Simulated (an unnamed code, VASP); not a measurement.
**One calculation of HfBeC2N, two programs**

File INCAR:

```
SYSTEM = HfBeC2N
PREC = Accurate
ENCUT = 520
EDIFF = 1E-6
ISMEAR = 0
SIGMA = 0.1
LREAL = .FALSE.
LASPH = .TRUE.
NELM = 100
ALGO = Normal
ISIF = 2
LWAVE = .FALSE.
LCHARG = .TRUE.
GGA = PE
LELF = .TRUE.
LVHAR = .TRUE.
NBANDS = 20
```

Contents of KPOINTS:

```
Automatic mesh
0
G
  6 6 6
  0 0 0
```

POSCAR

```
HfBeC2N
1.0
    3.7189007200      0.0000000000      0.0000000000
    0.0000000000      3.7189007200      0.0000000000
    0.0000000000      0.0000000000      3.7189007200
Hf Be C N
1 1 2 1
Direct
    0.5000000000      0.5000000000      0.5000000000
    0.0000000000      0.0000000000      0.0000000000
    0.5000000000      0.0000000000      0.0000000000
    0.0000000000      0.5000000000      0.0000000000
    0.0000000000      0.0000000000      0.5000000000
```

Input for the unnamed code:

```yaml
crystal:
  lattice:
    - [3.71890072, 0.0, 0.0]
    - [0.0, 3.71890072, 0.0]
    - [0.0, 0.0, 3.71890072]
  atoms:
    - { symbol: Hf, position: [0.5, 0.5, 0.5] }
    - { symbol: Be, position: [0.0, 0.0, 0.0] }
    - { symbol: C, position: [0.5, 0.0, 0.0] }
    - { symbol: C, position: [0.0, 0.5, 0.0] }
    - { symbol: "N", position: [0.0, 0.0, 0.5] }
basis:
  ecutwfc: 420
kpoints:
  mp_grid: { grid: [6, 6, 6] }
hamiltonian:
  xc: pbe
scf:
  occupations: { method: gaussian, width: 0.1 }
  lower_state_search: "off"
output:
  forces: true
  stress: true
  eigenvalues: true
```

Alike in both runs: task single point; functional PBE; k mesh 6 × 6 × 6; occupations gaussian, width 0.1 eV; no spin polarisation.

|  | VASP | unnamed code |
| --- | --- | --- |
| version | VASP 6.6.1 | unnamed code |
| potentials or method | VASP PAW PBE potentials, release 64 (Hf_pv, Be, C, N) | scalar-relativistic, plane waves, PAW |
| plane-wave cutoff (eV) | 520 | 420 |
| valence electrons in the cell | 25 | 41 |

```tsv
	VASP	unnamed code	unnamed code less VASP
gap on the k mesh at the Fermi level (eV)	none	none	-
pressure (GPa)	-20.9	-19.9	+0.91
traceless stress, the component that is largest in VASP (GPa)	2.51	2.51	+0.004
```

A gap of «none» marks a metal or a gap that the smearing closes. VASP's potentials hold 25 valence electrons a cell and the unnamed code's 41, so a difference there can come from the potentials and not from the codes.

Neither program's run includes spin-orbit coupling.

How long it took:

|  | unnamed code | VASP |
| --- | --- | --- |
| wall time | 2.1 s | not given |
| run on | 1 thread | 1 core |
| processor | Intel Xeon Platinum 8488C (Sapphire Rapids) | Intel Xeon 6975P-C (Granite Rapids) |
| launch command | `dft run input.yaml --threads 1 --pin off --max-ram 2048MiB --backend cpu --events-out ev --progress --plain --runs-dir out` | `mpirun -np 1 vasp_std > vasp.out` |

Each run was timed once on a host shared with other jobs, which can slow it. A run may also have computed things that aren't shown. The unnamed code was a development build.
